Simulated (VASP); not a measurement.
**Ni: single point with PBE**

Ni:

```
Ni
1.0
     2.48244    0.00000    0.00000
    -1.24122    2.14985    0.00000
     0.00000    0.00000    4.08264
Ni
2
Direct
  0.33333 0.66667 0.25000
  0.66667 0.33333 0.75000
```

```json
{
  "Program": "VASP 6.6.1",
  "Task": "single point",
  "Functional": "PBE",
  "Potentials or basis": "VASP PAW PBE potentials, release 64 (Ni)",
  "Cutoff": "520 eV",
  "k mesh": "24 × 24 × 13",
  "Occupations": "fermi-dirac, width 0.1 eV",
  "Spin": "no spin polarisation",
  "Dipole correction": "no",
  "Further INCAR settings": "ALGO = Normal; EDIFF = 1e-07; NBANDS = 17"
}
```

```
Pressure               : 0.0 GPa
Band gap on the k mesh : zero (band 10 reaches 9.29 eV, above the bottom of band 11 at 8.80 eV)
```

Stress tensor (GPa, compression positive):
```
 0.09  0.00  0.00
 0.00  0.09  0.00
 0.00  0.00 -0.06
```

Levels at points of the mesh, in eV from the Fermi level:
| k point | band 7 | band 8 | band 9 | band 10 | band 11 | band 12 | band 13 | band 14 |
| --- | --- | --- | --- | --- | --- | --- | --- | --- |
| (0.00, 0.00, 0.00) | -1.54 | -1.12 | -1.12 | -0.24 | -0.17 | -0.17 | 5.93 | 22.73 |
| (0.50, 0.00, 0.00) | -1.52 | -0.04 | 0.01 | 0.08 | 1.56 | 3.39 | 9.51 | 10.04 |

Wall time 53 s on 1 thread of Intel(R) Xeon(R) 6975P-C (Granite Rapids), on a shared host, peak memory 0.23 GiB.

Caveat: the run has no spin polarisation. Spin polarisation is off, so any magnetic state and its effect on volume and gap are missing.
